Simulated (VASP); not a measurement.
## Al4N3: single point with PBE

The system is Al4N3.

```
Al N
1.0
     0.00000    4.18833    4.18833
     4.18833    0.00000    4.18833
     4.18833    4.18833    0.00000
Al N
4 3
Direct
  0.87479 0.87479 0.87479
  0.87479 0.87479 0.37563
  0.87479 0.37563 0.87479
  0.37563 0.87479 0.87479
  0.50000 0.50000 0.50000
  0.75000 0.75000 0.75000
  0.00000 0.00000 0.00000
```

The cell was generated, and may not be a known phase.

```json
{
 "Program": "VASP 6.6.1",
 "Task": "single point",
 "Functional": "PBE",
 "Potentials or basis": "VASP PAW PBE potentials, release 64 (Al, N)",
 "Cutoff": "600 eV",
 "k mesh": "4 × 4 × 4",
 "Occupations": "gaussian, width 0.2 eV",
 "Spin": "no spin polarisation",
 "Dipole correction": "no",
 "Further INCAR settings": "ALGO = Normal; EDIFF = 1e-06; NBANDS = 22"
}
```

```json
{"Pressure": "0.3 GPa", "Largest force": "0.012 eV/Å", "Band gap on the k mesh": "zero (an odd number of electrons rules out a gap without spin polarisation)"}
```

Forces on the atoms (eV/Å):
```
Al  -0.007 -0.007 -0.007
Al   0.007  0.007 -0.007
Al   0.007 -0.007  0.007
Al  -0.007  0.007  0.007
N    0.000  0.000  0.000
N    0.000  0.000  0.000
N    0.000  0.000  0.000
```

Levels at points of the mesh, in eV from the Fermi level:
| k point | band 11 | band 12 | band 13 | band 14 | band 15 | band 16 |
| --- | --- | --- | --- | --- | --- | --- |
| (0.00, 0.00, 0.00) | -1.30 | -1.30 | -1.30 | -0.29 | -0.29 | 1.24 |
| (0.50, 0.00, 0.00) | -1.64 | -1.64 | -0.52 | 0.25 | 0.58 | 0.58 |
| (0.50, 0.50, 0.00) | -1.29 | -1.29 | -1.16 | -0.66 | 0.08 | 0.76 |

Wall time 61 s on 1 thread of Intel(R) Xeon(R) Processor (Emerald Rapids) (shared host), peak memory 0.31 GiB.

Caveat: an odd number of electrons without spin polarisation forces a metal; a magnetic or distorted state may lie lower.
